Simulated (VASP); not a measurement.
# GaF (Pm-3m) in VASP: further runs, part 2 of 2

VASP 6.6.1. The steps go on from the part before.

## Step 4: Single point, PBEsol-based screened hybrid with 25 % exact exchange

POSCAR reads:

```
GaF
1.0
    3.1659200000      0.0000000000      0.0000000000
    0.0000000000      3.1659200000      0.0000000000
    0.0000000000      0.0000000000      3.1659200000
Ga F
1 1
Direct
    0.0000000000      0.0000000000      0.0000000000
    0.5000000000      0.5000000000      0.5000000000
```

INCAR.step1 reads:

```
PREC = Accurate
ENCUT = 520
EDIFF = 1E-5
ISMEAR = -1
SIGMA = 0.05
LREAL = F
LASPH = T
NELM = 60
ALGO = Normal
ISIF = 2
LWAVE = T
NBANDS = 17
GGA = PE
```

INCAR.step2 reads:

```
PREC = Accurate
ENCUT = 520
EDIFF = 1E-6
ISMEAR = -1
SIGMA = 0.05
LREAL = F
LASPH = T
NELM = 60
ALGO = Normal
ISIF = 2
LWAVE = F
LCHARG = T
GGA = PS
LHFCALC = T
AEXX = 0.25
HFSCREEN = 0.207
PRECFOCK = Normal
LELF = T
LVHAR = T
NBANDS = 17
ISTART = 1
```

KPOINTS reads:

```
Automatic mesh
0
Gamma
  4 4 4
```

Potentials or basis: VASP PAW PBE potentials, release 64 (Ga_d, F).

Launch:

```
> cat potpaw_PBE.64/Ga_d/POTCAR potpaw_PBE.64/F/POTCAR > POTCAR
> cp INCAR.step1 INCAR
> mpirun -np 1 vasp_std > vasp.out
> cp INCAR.step2 INCAR
> mpirun -np 1 vasp_std > vasp.out
```

OUTCAR:

```text
PREC = Accurate
   ENCUT = 520
   EDIFF = 1E-6
   ISMEAR = -1
   LREAL = F
   LASPH = T
   NELM = 60
   ISIF = 2
   GGA = PS
   LHFCALC = T
   AEXX = 0.25
   HFSCREEN = 0.207
   PRECFOCK = Normal
   ISTART = 1

 ion  position               nearest neighbor table
   1  0.000  0.000  0.000-
   2  0.500  0.500  0.500-

  LATTYP: Found a simple cubic cell.
 ALAT       =     3.1659200000

  Lattice vectors:

 A1 = (   3.1659200000,   0.0000000000,   0.0000000000)
 A2 = (   0.0000000000,   3.1659200000,   0.0000000000)
 A3 = (   0.0000000000,   0.0000000000,   3.1659200000)

Analysis of symmetry for initial positions (statically):
=====================================================================
 Subroutine PRICEL returns:
 Original cell was already a primitive cell.

 Routine SETGRP: Setting up the symmetry group for a
 simple cubic supercell.

 Subroutine GETGRP returns: Found 48 space group operations
 (whereof 48 operations were pure point group operations)
 out of a pool of 48 trial point group operations.

The static configuration has the point symmetry O_h .

Analysis of symmetry for dynamics (positions and initial velocities):
=====================================================================
 Subroutine PRICEL returns:
 Original cell was already a primitive cell.

 Routine SETGRP: Setting up the symmetry group for a
 simple cubic supercell.

 Subroutine GETGRP returns: Found 48 space group operations
 (whereof 48 operations were pure point group operations)
 out of a pool of 48 trial point group operations.

The dynamic configuration has the point symmetry O_h .

 Subroutine INISYM returns: Found 48 space group operations
 (whereof 48 operations are pure point group operations),
 and found     1 'primitive' translations

----------------------------------------------------------------------------------------

                                     Primitive cell

  volume of cell :      31.7322

  direct lattice vectors                    reciprocal lattice vectors
     3.165920000  0.000000000  0.000000000     0.315863951  0.000000000  0.000000000
     0.000000000  3.165920000  0.000000000     0.000000000  0.315863951  0.000000000
     0.000000000  0.000000000  3.165920000     0.000000000  0.000000000  0.315863951

  length of vectors
     3.165920000  3.165920000  3.165920000     0.315863951  0.315863951  0.315863951

  position of ions in fractional coordinates (direct lattice)
     0.000000000  0.000000000  0.000000000
     0.500000000  0.500000000  0.500000000

  ion indices of the primitive-cell ions
   primitive index   ion index
                 1           1
                 2           2

----------------------------------------------------------------------------------------

 KPOINTS: Automatic mesh

Automatic generation of k-mesh.
 Grid dimensions read from file:
 generate k-points for:    4    4    4

 Generating k-lattice:

  Cartesian coordinates                     Fractional coordinates (reciprocal lattice)
     0.078965988  0.000000000  0.000000000     0.250000000  0.000000000  0.000000000
     0.000000000  0.078965988  0.000000000     0.000000000  0.250000000  0.000000000
     0.000000000  0.000000000  0.078965988     0.000000000  0.000000000  0.250000000

  Length of vectors
     0.078965988  0.078965988  0.078965988

  Shift w.r.t. Gamma in fractional coordinates (k-lattice)
     0.000000000  0.000000000  0.000000000

 Subroutine IBZKPT returns following result:
 ===========================================

 Found     10 irreducible k-points:

 Following reciprocal coordinates:
            Coordinates               Weight
  0.000000  0.000000  0.000000      1.000000
  0.250000  0.000000  0.000000      6.000000
  0.500000  0.000000  0.000000      3.000000
  0.250000  0.250000  0.000000     12.000000
  0.500000  0.250000  0.000000     12.000000
  0.500000  0.500000  0.000000      3.000000
  0.250000  0.250000  0.250000      8.000000
  0.500000  0.250000  0.250000     12.000000
  0.500000  0.500000  0.250000      6.000000
  0.500000  0.500000  0.500000      1.000000
   k-points           NKPTS =     10   k-points in BZ     NKDIM =     64   number of bands    NBANDS=     17
   number of dos      NEDOS =    301   number of ions     NIONS =      2
   total plane-waves  NPLWV =  13824
   dimension x,y,z NGX =    24 NGY =   24 NGZ =   24
   dimension x,y,z NGXF=    48 NGYF=   48 NGZF=   48
   ions per type =               1   1
   NGX,Y,Z   is equivalent  to a cutoff of  12.60, 12.60, 12.60 a.u.
   NGXF,Y,Z  is equivalent  to a cutoff of  25.21, 25.21, 25.21 a.u.
 SYSTEM =  unknown system
   PREC   = accura    normal or accurate (medium, high low for compatibility)
   ISTART =      1    job   : 0-new  1-cont  2-samecut
   ICHARG =      0    charge: 1-file 2-atom 10-const
   ISPIN  =      1    spin polarized calculation?
   LNONCOLLINEAR =      F non collinear calculations
   LSORBIT =      F    spin-orbit coupling
   LASPH  =      T    aspherical Exc in radial PAW
   ENCUT  =  520.0 eV  38.22 Ry    6.18 a.u.   5.89  5.89  5.89*2*pi/ulx,y,z
   NELM   =     60;   NELMIN=  2; NELMDL=  0     # of ELM steps
   EDIFF  = 0.1E-05   stopping-criterion for ELM
   LREAL  =      F    real-space projection
   EDIFFG = 0.1E-04   stopping-criterion for IOM
   NSW    =      0    number of steps for IOM
   IBRION =     -1    ionic relax: 0-MD 1-quasi-New 2-CG
   NFREE  =      0    steps in history (QN), initial steepest desc. (CG)
   ISIF   =      2    stress and relaxation
   ISYM   =      3    0-nonsym 1-usesym 2-fastsym
   POTIM  = 0.5000    time-step for ionic-motion
   TEBEG  =    0.0;   TEEND  =   0.0 temperature during run
   PSTRESS=    0.0 pullay stress
   NELECT =      20.0000    total number of electrons
   NUPDOWN=      -1.0000    fix difference up-down
   EMIN   =  10.00;   EMAX   =-10.00  energy-range for DOS
   EFERMI =   0.00;   METHOD = LEGACY
   ISMEAR =    -1;   SIGMA  =   0.05  broadening in eV -4-tet -1-fermi 0-gaus
   EFERMI_NEDOS =   21; number of points for ismear=-14 and -15
   IALGO  =     38    algorithm
   IMIX   =      1    mixing-type and parameters
     AMIX     =   0.40;   BMIX     =  1.00
     AMIX_MAG =   1.60;   BMIX_MAG =  1.00
  volume/ion in A,a.u.               =      15.87       107.07
  Fermi-wavevector in a.u.,A,eV,Ry     =   1.403627  2.652469 26.805754  1.970167
  Thomas-Fermi vector in A             =   2.526269
   LORBIT       =      0    0 simple, 1 ext, 2 COOP (PROOUT), +10 PAW based schemes
   GGA     = PS    functional components
   LHFCALC =     T    Hartree Fock is set to
   PRECFOCK=normal    Normal, Fast or Accurate (Low or Medium for compatibility)
   ENCUT4O =  -1.0   cutoff for four orbital integrals eV
   NKREDX  =     1    reduce k-point grid by
   NKREDY  =     1    reduce k-point grid by
   NKREDZ  =     1    reduce k-point grid by
   AEXX    =    0.2500 exact exchange contribution
   HFSCREEN=    0.2070 screening length (either q_TF or 0.3 A-1)
   HFSCREENC=   0.2070 screening length for correlation (either q_TF or 0.3 A-1)
   ENCUTFOCK=  -1.0 apply spherical cutoff to Coloumb kernel
   IVDW    =     0    specifies the selected vdW correction
   LEPSILON=     F    determine dielectric tensor
   LRPA    =     F    only Hartree local field effects (RPA)
 non-spin polarized calculation
  energy-cutoff  :      520.00
  volume of cell :       31.73
 maximum number of plane-waves:       872
 NGX is ok and might be reduce to    24

 number of electron      19.9999980 magnetization

 Free energy of the ion-electron system (eV)
  ---------------------------------------------------
  ext. energy  EPLUGINS =         0.00000000
  ---------------------------------------------------
  free energy    TOTEN  =        -9.48126480 eV

  energy without entropy =       -9.48122226  energy(sigma->0) =       -9.48124353

 E-fermi :   2.5981     XC(G=0):  -8.4759

 val. band max:        2.2798715121   @ k =   0.5000   0.5000   0.5000
 cond. band min:       2.9712334605   @ k =   0.5000   0.0000   0.0000
 fundamental gap:      0.6913619483
 Fermi energy:         2.5980584824

 k-point     1 :       0.0000    0.0000    0.0000
  band No.  band energies     occupation
      1     -22.6903      2.00000
      2     -14.7746      2.00000
      3     -14.7746      2.00000
      4     -14.6225      2.00000
      5     -14.6225      2.00000
      6     -14.6225      2.00000
[... 177 lines left out ...]
      4     -14.7257      2.00000
      5     -14.5749      2.00000
      6     -14.5749      2.00000
[... 9 lines left out ...]
     16      15.1109      0.00000
     17      23.8166      0.00000

------------------------ aborting loop because EDIFF is reached ----------------------------------------

  FORCE on cell =-STRESS in cart. coord.  units (eV):
  Direction    XX          YY          ZZ          XY          YZ          ZX
  --------------------------------------------------------------------------------------
  -------------------------------------------------------------------------------------
  Total       -0.5009780     -0.5009780     -0.5009780      0.0000000      0.0000000     -0.0000000
  in kB      -25.2946934    -25.2946934    -25.2946934      0.0000000      0.0000000     -0.0000000
  external PRESSURE =     -25.2946934 kB  Pullay stress =       0.0000000 kB

 VOLUME and BASIS-vectors are now :
 -----------------------------------------------------------------------------
  energy-cutoff  :      520.00
  volume of cell :       31.73
      direct lattice vectors                 reciprocal lattice vectors
     3.165920000  0.000000000  0.000000000     0.315863951  0.000000000  0.000000000
     0.000000000  3.165920000  0.000000000     0.000000000  0.315863951  0.000000000
     0.000000000  0.000000000  3.165920000     0.000000000  0.000000000  0.315863951

 POSITION                                       TOTAL-FORCE (eV/Angst)
 -----------------------------------------------------------------------------------
      0.00000      0.00000      0.00000         0.000000      0.000000      0.000000
      1.58296      1.58296      1.58296         0.000000      0.000000      0.000000
 -----------------------------------------------------------------------------------
    total drift:                               -0.000027     -0.000017     -0.000017

  FREE ENERGIE OF THE ION-ELECTRON SYSTEM (eV)
  ---------------------------------------------------
  free  energy   TOTEN  =        -9.4812648000 eV

  energy  without entropy=       -9.4812222625  energy(sigma->0) =       -9.48124353
```

OUTCAR.step1:

```text
PREC = Accurate
   ENCUT = 520
   EDIFF = 1E-5
   ISMEAR = -1
   LREAL = F
[... 405 lines left out ...]
      0.00000      0.00000      0.00000         0.000000      0.000000      0.000000
      1.58296      1.58296      1.58296         0.000000      0.000000      0.000000
 -----------------------------------------------------------------------------------
    total drift:                                0.000000      0.000000     -0.000000

  FREE ENERGIE OF THE ION-ELECTRON SYSTEM (eV)
  ---------------------------------------------------
  free  energy   TOTEN  =        -7.4050921891 eV

  energy  without entropy=       -7.4042872274  energy(sigma->0) =       -7.40468971
```

It took 3.6 min on 1 thread of Intel Xeon Platinum 8488C (Sapphire Rapids), shared host; peak memory 0.25 GiB.

Results:

* Free energy: -9.4813 eV
* Pressure: -2.5 GPa
* Band gap on the k mesh: 0.69 eV (least direct gap 2.02 eV)

Caveat: the k points lie up to 0.50 Å⁻¹ apart; the PAW data sets were made with another functional, which shifts forces and pressure a little. A k mesh can miss the band edges.

## Step 5: Single point, r2SCAN0

POSCAR is that of step 4.

INCAR.step1 reads:

```
SYSTEM = GaF
  PREC = Accurate
  ENCUT = 520
  EDIFF = 1E-5
  ISMEAR = -1
  SIGMA = 0.05
  LREAL = .FALSE.
  LASPH = .TRUE.
  NELM = 60
  ALGO = Normal
  ISIF = 2
  LWAVE = .TRUE.
  LCHARG = .FALSE.
  GGA = PE
  NBANDS = 17
```

INCAR.step2 reads:

```
SYSTEM = GaF
  PREC = Accurate
  ENCUT = 520
  EDIFF = 1E-6
  ISMEAR = -1
  SIGMA = 0.05
  LREAL = .FALSE.
  LASPH = .TRUE.
  NELM = 60
  ALGO = Normal
  ISIF = 2
  LWAVE = .FALSE.
  LCHARG = .FALSE.
  METAGGA = R2SCAN
  LHFCALC = .TRUE.
  AEXX = 0.25
  LMIXTAU = .TRUE.
  PRECFOCK = Normal
  ISTART = 1
  NBANDS = 17
```

KPOINTS reads:

```
regular mesh
0
G
  4 4 4
  0 0 0
```

Launch:

```
> cat potpaw_PBE.64/Ga_d/POTCAR potpaw_PBE.64/F/POTCAR > POTCAR
> cp INCAR.step1 INCAR
> mpirun -np 1 vasp_std > vasp.out
> cp INCAR.step2 INCAR
> mpirun -np 1 vasp_std > vasp.out
```

Wall time 3.5 min (1 thread of Intel Xeon Platinum 8488C (Sapphire Rapids), shared host); peak memory 0.15 GiB.

Results (log left out):

* Free energy: -17.4177 eV
* Pressure: -1.2 GPa
* Band gap on the k mesh: 1.68 eV (least direct gap 3.12 eV)

Levels at points of the mesh, in eV from the valence-band top:
| k point | band 7 | band 8 | band 9 | band 10 | band 11 | band 12 | band 13 | band 14 |
| --- | --- | --- | --- | --- | --- | --- | --- | --- |
| (0.00, 0.00, 0.00) | -6.91 | -4.93 | -4.93 | -4.93 | 10.38 | 10.38 | 10.38 | 11.64 |
| (0.50, 0.00, 0.00) | -8.20 | -4.65 | -4.65 | -1.44 | 1.68 | 10.47 | 10.47 | 14.56 |
| (0.50, 0.50, 0.00) | -6.33 | -6.33 | -4.55 | -3.01 | 4.95 | 4.95 | 11.10 | 12.52 |
| (0.50, 0.50, 0.50) | -5.53 | -5.53 | -5.53 | 0.00 | 3.81 | 3.81 | 3.81 | 14.20 |

Caveat: the k points lie up to 0.50 Å⁻¹ apart; the PAW data sets were made with another functional, which shifts forces and pressure a little.

## Step 6: Single point, r2SCAN50

POSCAR is that of step 5.

INCAR.step1 reads:

```
SYSTEM = GaF
  PREC = Accurate
  ENCUT = 520
  EDIFF = 1E-5
  ISMEAR = -1
  SIGMA = 0.05
  LREAL = .False.
  LASPH = .True.
  NELM = 100
  ALGO = Normal
  ISIF = 2
  LWAVE = .True.
  NBANDS = 17
  GGA = PE
```

INCAR.step2 reads:

```
SYSTEM = GaF
  PREC = Accurate
  ENCUT = 520
  EDIFF = 1E-6
  ISMEAR = -1
  SIGMA = 0.05
  LREAL = .False.
  LASPH = .True.
  NELM = 100
  ALGO = Normal
  ISIF = 2
  LWAVE = .False.
  LCHARG = .True.
  METAGGA = R2SCAN
  LHFCALC = .True.
  AEXX = 0.5
  LMIXTAU = .True.
  PRECFOCK = Normal
  LELF = .True.
  LVHAR = .True.
  NBANDS = 17
  ISTART = 1
```

KPOINTS reads:

```
Automatic mesh
0
Gamma
  4 4 4
  0 0 0
```

Potentials or basis: VASP PAW PBE potentials, release 64 (Ga_d, F).

Launch:

```
> cat potpaw_PBE.64/Ga_d/POTCAR potpaw_PBE.64/F/POTCAR > POTCAR
> cp INCAR.step1 INCAR
> mpirun -np 1 vasp_std > vasp.out
> cp INCAR.step2 INCAR
> mpirun -np 1 vasp_std > vasp.out
```

Wall time 3.6 min (1 thread of Intel Xeon Platinum 8488C (Sapphire Rapids), shared host); peak memory 0.15 GiB.

The run converged. Its results:

| Property | Result |
| --- | --- |
| Free energy | -17.7763 eV |
| Pressure | -0.8 GPa |
| Band gap on the k mesh | 2.86 eV (least direct gap 4.84 eV) |

Levels at points of the mesh, in eV from the valence-band top:
```csv
k point,band 7,band 8,band 9,band 10,band 11,band 12,band 13,band 14
"(0.00, 0.00, 0.00)",-7.63,-6.17,-6.17,-6.17,12.09,12.09,12.09,12.99
"(0.50, 0.00, 0.00)",-9.40,-5.88,-5.88,-1.98,2.86,12.14,12.14,16.03
"(0.50, 0.50, 0.00)",-7.58,-7.58,-5.77,-3.34,6.28,6.28,12.45,14.38
"(0.50, 0.50, 0.50)",-6.82,-6.82,-6.82,0.00,5.11,5.11,5.11,15.72
```

Caveat: the k points lie up to 0.50 Å⁻¹ apart; the PAW data sets were made with another functional, which shifts forces and pressure a little. A k mesh can miss the band edges.

## Step 7: The runs side by side

| level | cell | share of exact exchange | screening parameter | gap on the mesh (eV) | pressure (GPa) |
| --- | --- | --- | --- | --- | --- |
| PBE-based screened hybrid with 25 % exact exchange | a = 3.166 Å, 2 atoms | 0.25 | 0.3 1/Å | 0.57 | 0.2 |
| PBE-based screened hybrid with 25 % exact exchange | a = 3.171 Å, 2 atoms | 0.25 | 0.3 1/Å | 0.61 | 0.0 |
| PBEsol-based screened hybrid with 25 % exact exchange | a = 3.166 Å, 2 atoms | 0.25 | 0.207 1/Å | 0.69 | -2.5 |
| r2SCAN0 | a = 3.166 Å, 2 atoms | 0.25 | - | 1.68 | -1.2 |
| r2SCAN50 | a = 3.166 Å, 2 atoms | 0.5 | - | 2.86 | -0.8 |

Alike in all rows: task single point; potentials or basis VASP PAW PBE potentials, release 64 (Ga_d, F); no spin polarisation; k mesh 4 × 4 × 4; cutoff (eV) 520; smearing fermi-dirac 0.05 eV.

Caveats: all runs use coarse meshes; the PAW data sets were made with another functional, which shifts forces and pressure a little.

Absolute energies hang on the potentials; compare differences alone.
